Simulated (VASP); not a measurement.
# Ga2Ge (Fd-3m) in VASP: further runs

Ga2Ge is run at these levels: PBE; tasks: single point, relaxation of cell and atoms.

Program: VASP 6.6.1. These are calculated values, not measurements. Logs are shortened: lines on timing, memory, paths and dates and some standing lists are left out, and cuts for length are marked.

## Step 1: The cell of the first run

The structure is cubic, space group Fd-3m (No. 227). The conventional cell has a = 7.797 Å, b = 7.797 Å, c = 7.797 Å, α = 90.00°, β = 90.00°, γ = 90.00°. Ga (site symmetry -3m) has 6 Ga at 2.76 Å and 6 Ge at 3.23 Å within 3.6 Å. Ge (site symmetry -43m) has 12 Ga at 3.23 Å and 4 Ge at 3.38 Å within 4.3 Å.

The cell was generated, and may not be a known phase.

## Step 2: Single point, PBE

Input file INCAR:

```
SYSTEM = Ga2Ge
ALGO = Fast ; EDIFF = 1E-7
ENCUT = 520 ; GGA = PE
ISIF = 2 ; ISMEAR = 0
LASPH = .TRUE. ; LCHARG = .FALSE.
LREAL = .FALSE. ; LWAVE = .FALSE.
NBANDS = 49 ; NELM = 80
PREC = Accurate ; SIGMA = 0.1
```

Input file KPOINTS:

```
k-points
0
G
  8 8 8
  0 0 0
```

Input file POSCAR:

```
Ga2Ge
1.0
    0.0000000000      3.8984843431      3.8984843431
    3.8984843431      0.0000000000      3.8984843431
    3.8984843431      3.8984843431      0.0000000000
Ga Ge
4 2
Direct
    0.6250000000      0.6250000000      0.6250000000
    0.1250000000      0.6250000000      0.6250000000
    0.6250000000      0.6250000000      0.1250000000
    0.6250000000      0.1250000000      0.6250000000
    0.2500000000      0.2500000000      0.2500000000
    0.0000000000      0.0000000000      0.0000000000
```

Potentials or basis: VASP PAW PBE potentials, release 64 (Ga_d, Ge_d).

On the command line:

```bash
cat potpaw_PBE.64/Ga_d/POTCAR potpaw_PBE.64/Ge_d/POTCAR > POTCAR
mpirun -np 1 vasp_std > vasp.out
```

OUTCAR:

```text
SYSTEM = Ga2Ge
   EDIFF = 1E-7
   ENCUT = 520
   GGA = PE
   ISIF = 2
   ISMEAR = 0
   LASPH = .TRUE.
   LREAL = .FALSE.
   NELM = 80
   PREC = Accurate

 ion  position               nearest neighbor table
   1  0.625  0.625  0.625-   2 2.76   3 2.76   4 2.76   3 2.76   4 2.76   2 2.76
   2  0.125  0.625  0.625-   1 2.76   3 2.76   4 2.76   1 2.76   3 2.76   4 2.76
   3  0.625  0.625  0.125-   1 2.76   1 2.76   2 2.76   4 2.76   4 2.76   2 2.76
   4  0.625  0.125  0.625-   1 2.76   3 2.76   1 2.76   2 2.76   3 2.76   2 2.76
   5  0.250  0.250  0.250-
   6  0.000  0.000  0.000-

  LATTYP: Found a face centered cubic cell.
 ALAT       =     7.7969686862

  Lattice vectors:

 A1 = (   0.0000000000,   3.8984843431,   3.8984843431)
 A2 = (   3.8984843431,   0.0000000000,   3.8984843431)
 A3 = (   3.8984843431,   3.8984843431,   0.0000000000)

Analysis of symmetry for initial positions (statically):
=====================================================================
 Subroutine PRICEL returns:
 Original cell was already a primitive cell.

 Routine SETGRP: Setting up the symmetry group for a
 face centered cubic supercell.

 Subroutine GETGRP returns: Found 48 space group operations
 (whereof 24 operations were pure point group operations)
 out of a pool of 48 trial point group operations.

The static configuration has the point symmetry T_d .
 The point group associated with its full space group is O_h .

Analysis of symmetry for dynamics (positions and initial velocities):
=====================================================================
 Subroutine PRICEL returns:
 Original cell was already a primitive cell.

 Routine SETGRP: Setting up the symmetry group for a
 face centered cubic supercell.

 Subroutine GETGRP returns: Found 48 space group operations
 (whereof 24 operations were pure point group operations)
 out of a pool of 48 trial point group operations.

The dynamic configuration has the point symmetry T_d .
 The point group associated with its full space group is O_h .

 Subroutine INISYM returns: Found 48 space group operations
 (whereof 24 operations are pure point group operations),
 and found     1 'primitive' translations

----------------------------------------------------------------------------------------

                                     Primitive cell

  volume of cell :     118.4997

  direct lattice vectors                    reciprocal lattice vectors
     0.000000000  3.898484343  3.898484343    -0.128254972  0.128254972  0.128254972
     3.898484343  0.000000000  3.898484343     0.128254972 -0.128254972  0.128254972
     3.898484343  3.898484343  0.000000000     0.128254972  0.128254972 -0.128254972

  length of vectors
     5.513289431  5.513289431  5.513289431     0.222144128  0.222144128  0.222144128

  position of ions in fractional coordinates (direct lattice)
     0.625000000  0.625000000  0.625000000
     0.125000000  0.625000000  0.625000000
     0.625000000  0.625000000  0.125000000
     0.625000000  0.125000000  0.625000000
     0.250000000  0.250000000  0.250000000
     0.000000000  0.000000000  0.000000000

  ion indices of the primitive-cell ions
   primitive index   ion index
                 1           1
                 2           2
                 3           3
                 4           4
                 5           5
                 6           6

----------------------------------------------------------------------------------------

 KPOINTS: k-points

Automatic generation of k-mesh.
 Grid dimensions read from file:
 generate k-points for:    8    8    8

 Generating k-lattice:

  Cartesian coordinates                     Fractional coordinates (reciprocal lattice)
    -0.016031871  0.016031871  0.016031871     0.125000000  0.000000000  0.000000000
     0.016031871 -0.016031871  0.016031871     0.000000000  0.125000000  0.000000000
     0.016031871  0.016031871 -0.016031871     0.000000000  0.000000000  0.125000000

  Length of vectors
     0.027768016  0.027768016  0.027768016

  Shift w.r.t. Gamma in fractional coordinates (k-lattice)
     0.000000000  0.000000000  0.000000000

 Subroutine IBZKPT returns following result:
 ===========================================

 Found     29 irreducible k-points:

 Following reciprocal coordinates:
            Coordinates               Weight
  0.000000  0.000000  0.000000      1.000000
  0.125000  0.000000  0.000000      8.000000
  0.250000  0.000000  0.000000      8.000000
  0.375000  0.000000  0.000000      8.000000
  0.500000  0.000000  0.000000      4.000000
  0.125000  0.125000  0.000000      6.000000
[... 16 lines left out ...]
  0.500000  0.250000  0.125000     48.000000
 -0.375000  0.250000  0.125000     24.000000
 [... further k-points ...]
   k-points           NKPTS =     29   k-points in BZ     NKDIM =     29   number of bands    NBANDS=     49
   number of dos      NEDOS =    301   number of ions     NIONS =      6
   total plane-waves  NPLWV =  74088
   dimension x,y,z NGX =    42 NGY =   42 NGZ =   42
   dimension x,y,z NGXF=    84 NGYF=   84 NGZF=   84
   ions per type =               4   2
   NGX,Y,Z   is equivalent  to a cutoff of  12.66, 12.66, 12.66 a.u.
   NGXF,Y,Z  is equivalent  to a cutoff of  25.33, 25.33, 25.33 a.u.
 SYSTEM =  Ga2Ge
   PREC   = accura    normal or accurate (medium, high low for compatibility)
   ISTART =      0    job   : 0-new  1-cont  2-samecut
   ICHARG =      2    charge: 1-file 2-atom 10-const
   ISPIN  =      1    spin polarized calculation?
   LNONCOLLINEAR =      F non collinear calculations
   LSORBIT =      F    spin-orbit coupling
   LASPH  =      T    aspherical Exc in radial PAW
   ENCUT  =  520.0 eV  38.22 Ry    6.18 a.u.  10.25 10.25 10.25*2*pi/ulx,y,z
   NELM   =     80;   NELMIN=  2; NELMDL= -5     # of ELM steps
   EDIFF  = 0.1E-06   stopping-criterion for ELM
   LREAL  =      F    real-space projection
   EDIFFG = 0.1E-05   stopping-criterion for IOM
   NSW    =      0    number of steps for IOM
   IBRION =     -1    ionic relax: 0-MD 1-quasi-New 2-CG
   NFREE  =      0    steps in history (QN), initial steepest desc. (CG)
   ISIF   =      2    stress and relaxation
   ISYM   =      2    0-nonsym 1-usesym 2-fastsym
   POTIM  = 0.5000    time-step for ionic-motion
   TEBEG  =    0.0;   TEEND  =   0.0 temperature during run
   PSTRESS=    0.0 pullay stress
   NELECT =      80.0000    total number of electrons
   NUPDOWN=      -1.0000    fix difference up-down
   EMIN   =  10.00;   EMAX   =-10.00  energy-range for DOS
   EFERMI =   0.00;   METHOD = LEGACY
   ISMEAR =     0;   SIGMA  =   0.10  broadening in eV -4-tet -1-fermi 0-gaus
   EFERMI_NEDOS =   21; number of points for ismear=-14 and -15
   IALGO  =     68    algorithm
   IMIX   =      4    mixing-type and parameters
     AMIX     =   0.40;   BMIX     =  1.00
     AMIX_MAG =   1.60;   BMIX_MAG =  1.00
  volume/ion in A,a.u.               =      19.75       133.28
  Fermi-wavevector in a.u.,A,eV,Ry     =   1.436147  2.713925 28.062282  2.062520
  Thomas-Fermi vector in A             =   2.555368
   LORBIT       =      0    0 simple, 1 ext, 2 COOP (PROOUT), +10 PAW based schemes
   GGA     = PE    functional components
   LHFCALC =     F    Hartree Fock is set to
   AEXX    =    0.0000 exact exchange contribution
   IVDW    =     0    specifies the selected vdW correction
   LEPSILON=     F    determine dielectric tensor
   LRPA    =     F    only Hartree local field effects (RPA)
 non-spin polarized calculation
 RMM-DIIS sequential band-by-band and
 Gauss-broadening in eV      SIGMA  =   0.10
  energy-cutoff  :      520.00
  volume of cell :      118.50
 maximum number of plane-waves:      3250
 NGX is ok and might be reduce to    42

 number of electron      79.9999994 magnetization

 Free energy of the ion-electron system (eV)
  ---------------------------------------------------
  ext. energy  EPLUGINS =         0.00000000
  ---------------------------------------------------
  free energy    TOTEN  =       -19.30373180 eV

  energy without entropy =      -19.28733705  energy(sigma->0) =      -19.29553442

 E-fermi :   5.4794     XC(G=0): -10.8724

 val. band max:        5.4657525551   @ k =   0.5000   0.3750   0.0000
 cond. band min:       5.4803112631   @ k =   0.5000   0.2500   0.0000
 fundamental gap:      0.0145587080
 Fermi energy:         5.4794197850

 k-point     1 :       0.0000    0.0000    0.0000
  band No.  band energies     occupation
      1     -19.3091      2.00000
      2     -19.3091      2.00000
      3     -19.3091      2.00000
      4     -19.3077      2.00000
      5     -19.3077      2.00000
      6     -19.2959      2.00000
[... 41 lines left out ...]
     48      10.9276      0.00000
     49      15.1131      0.00000

 k-point     2 :       0.1250    0.0000    0.0000
  band No.  band energies     occupation
      1     -19.3097      2.00000
      2     -19.3097      2.00000
      3     -19.3089      2.00000
      4     -19.3070      2.00000
      5     -19.3070      2.00000
      6     -19.2965      2.00000
[... 41 lines left out ...]
     48      10.7166      0.00000
     49      13.4484      0.00000

 k-point     3 :       0.2500    0.0000    0.0000
  band No.  band energies     occupation
      1     -19.3103      2.00000
      2     -19.3103      2.00000
      3     -19.3084      2.00000
      4     -19.3061      2.00000
      5     -19.3061      2.00000
      6     -19.2975      2.00000
[... 41 lines left out ...]
     48       9.7974      0.00000
     49      12.7045      0.00000

 k-point     4 :       0.3750    0.0000    0.0000
  band No.  band energies     occupation
      1     -19.3106      2.00000
      2     -19.3106      2.00000
      3     -19.3079      2.00000
      4     -19.3055      2.00000
      5     -19.3055      2.00000
      6     -19.2981      2.00000
[... 977 lines left out ...]
     48       9.8427      0.00000
     49      11.6131      0.00000

 k-point    23 :       0.5000    0.2500    0.1250
  band No.  band energies     occupation
      1     -19.3116      2.00000
      2     -19.3112      2.00000
      3     -19.3066      2.00000
      4     -19.3049      2.00000
      5     -19.3033      2.00000
      6     -19.3002      2.00000
[... 41 lines left out ...]
     48      10.6503      0.00000
     49      11.0507      0.00000

 k-point    24 :      -0.3750    0.2500    0.1250
  band No.  band energies     occupation
      1     -19.3119      2.00000
      2     -19.3113      2.00000
      3     -19.3060      2.00000
      4     -19.3042      2.00000
      5     -19.3034      2.00000
      6     -19.3000      2.00000
[... 41 lines left out ...]
     48      10.7292      0.00000
     49      11.4146      0.00000

 [... further k-points ...]

------------------------ aborting loop because EDIFF is reached ----------------------------------------

  FORCE on cell =-STRESS in cart. coord.  units (eV):
  Direction    XX          YY          ZZ          XY          YZ          ZX
  --------------------------------------------------------------------------------------
  -------------------------------------------------------------------------------------
  Total        0.0497053      0.0497053      0.0497053      0.0000000      0.0000000     -0.0000000
  in kB        0.6720413      0.6720413      0.6720413      0.0000000      0.0000000     -0.0000000
  external PRESSURE =       0.6720413 kB  Pullay stress =       0.0000000 kB

 VOLUME and BASIS-vectors are now :
 -----------------------------------------------------------------------------
  energy-cutoff  :      520.00
  volume of cell :      118.50
      direct lattice vectors                 reciprocal lattice vectors
     0.000000000  3.898484343  3.898484343    -0.128254972  0.128254972  0.128254972
     3.898484343  0.000000000  3.898484343     0.128254972 -0.128254972  0.128254972
     3.898484343  3.898484343  0.000000000     0.128254972  0.128254972 -0.128254972

 POSITION                                       TOTAL-FORCE (eV/Angst)
 -----------------------------------------------------------------------------------
      4.87311      4.87311      4.87311        -0.000000     -0.000000     -0.000000
      4.87311      2.92386      2.92386        -0.000000     -0.000000     -0.000000
      2.92386      2.92386      4.87311        -0.000000     -0.000000     -0.000000
      2.92386      4.87311      2.92386        -0.000000     -0.000000     -0.000000
      1.94924      1.94924      1.94924         0.000000     -0.000000     -0.000000
      0.00000      0.00000      0.00000         0.000000      0.000000      0.000000
 -----------------------------------------------------------------------------------
    total drift:                                0.000000      0.000000      0.000000

  FREE ENERGIE OF THE ION-ELECTRON SYSTEM (eV)
  ---------------------------------------------------
  free  energy   TOTEN  =       -19.3037318006 eV

  energy  without entropy=      -19.2873370461  energy(sigma->0) =      -19.29553442
```

Run time: 7.1 min. Hardware: 1 thread of Oxide Virtual Turin-like, shared host; peak memory 0.29 GiB.

What came out:

| Item | Value |
| --- | --- |
| Free energy | -19.3037 eV |
| Pressure | 0.1 GPa |
| Band gap on the k mesh | zero (bands 40 and 41 overlap by 3.01 eV) |

Levels at points of the mesh, in eV from the Fermi level:
| k point | band 38 | band 39 | band 40 | band 41 | band 42 | band 43 |
| --- | --- | --- | --- | --- | --- | --- |
| (0.00, 0.00, 0.00) | -2.98 | -2.98 | -2.98 | -0.80 | -0.80 | -0.80 |
| (0.50, 0.00, 0.00) | -3.33 | -1.28 | 0.31 | 0.94 | 0.94 | 1.61 |
| (0.50, 0.50, 0.00) | -0.22 | 0.78 | 0.78 | 1.67 | 1.67 | 2.58 |

## Step 3: Relaxation of cell and atoms, PBE

This run uses another cell than the first one, of 19.87 Å³/atom.

Input file INCAR:

```
SYSTEM = Ga2Ge
PREC = Accurate
ENCUT = 600
EDIFF = 1E-7
ISMEAR = 0
SIGMA = 0.1
LREAL = .False.
LASPH = .True.
NELM = 80
ALGO = Fast
ISIF = 3
LWAVE = .False.
LCHARG = .False.
GGA = PE
IBRION = 2
NSW = 100
EDIFFG = -0.01
```

Input file KPOINTS:

```
Automatic mesh
0
Gamma
  8 8 8
  0 0 0
```

Edit POSCAR of step 2 so:

```diff
@@ -2,5 +2,5 @@
 1.0
-    0.0000000000      3.8984843431      3.8984843431
-    3.8984843431      0.0000000000      3.8984843431
-    3.8984843431      3.8984843431      0.0000000000
+    0.0000000000      3.9066191810      3.9066191810
+    3.9066191810      0.0000000000      3.9066191810
+    3.9066191810      3.9066191810      0.0000000000
 Ga Ge
```

Potentials or basis: VASP PAW PBE potentials, release 64 (Ga_d, Ge_d).

On the command line:

```bash
cat potpaw_PBE.64/Ga_d/POTCAR potpaw_PBE.64/Ge_d/POTCAR > POTCAR
mpirun -np 1 vasp_std > vasp.out
```

It took 13 min on 1 thread of Oxide Virtual Turin-like, shared host; peak memory 0.39 GiB.

Results (log left out):

- Free energy: -19.3035 eV
- Relaxed volume: 19.78 Å³/atom
- Relaxed cell: a = 5.516 Å, b = 5.516 Å, c = 5.516 Å, α = 60.00°, β = 60.00°, γ = 60.00°
- Space group after relaxing (to 0.1 Å): Fd-3m (No. 227)
- Energy gained by relaxing: 0.1 meV/atom
- Ionic steps: 2
- Pressure after relaxing: 0.0 GPa
- Band gap on the k mesh: zero (bands 40 and 41 overlap by 3.00 eV)

Step by step:
```csv
step,energy change (eV),largest force (eV/Å),pressure (GPa),volume (Å³)
1,0.0000,0.0000,-0.28,119.24
2,-0.0006,0.0000,-0.03,118.65
```

Final structure:
```xyz
6
Lattice="0.0000 3.9001 3.9001 3.9001 0.0000 3.9001 3.9001 3.9001 0.0000" Properties=species:S:1:pos:R:3 pbc="T T T"
Ga    4.8752    4.8752    4.8752
Ga    4.8752    2.9251    2.9251
Ga    2.9251    2.9251    4.8752
Ga    2.9251    4.8752    2.9251
Ge    1.9501    1.9501    1.9501
Ge    7.8003    7.8003    7.8003
```

Levels at points of the mesh, in eV from the Fermi level:
| k point | band 36 | band 37 | band 38 | band 39 | band 40 | band 41 | band 42 | band 43 | band 44 | band 45 |
| --- | --- | --- | --- | --- | --- | --- | --- | --- | --- | --- |
| (0.00, 0.00, 0.00) | -3.26 | -3.26 | -2.97 | -2.97 | -2.97 | -0.80 | -0.80 | -0.80 | -0.02 | -0.02 |
| (0.50, 0.00, 0.00) | -4.03 | -3.32 | -3.32 | -1.28 | 0.31 | 0.94 | 0.94 | 1.61 | 1.61 | 3.32 |
| (0.50, 0.50, 0.00) | -5.59 | -0.22 | -0.22 | 0.78 | 0.78 | 1.67 | 1.67 | 2.58 | 2.58 | 2.61 |
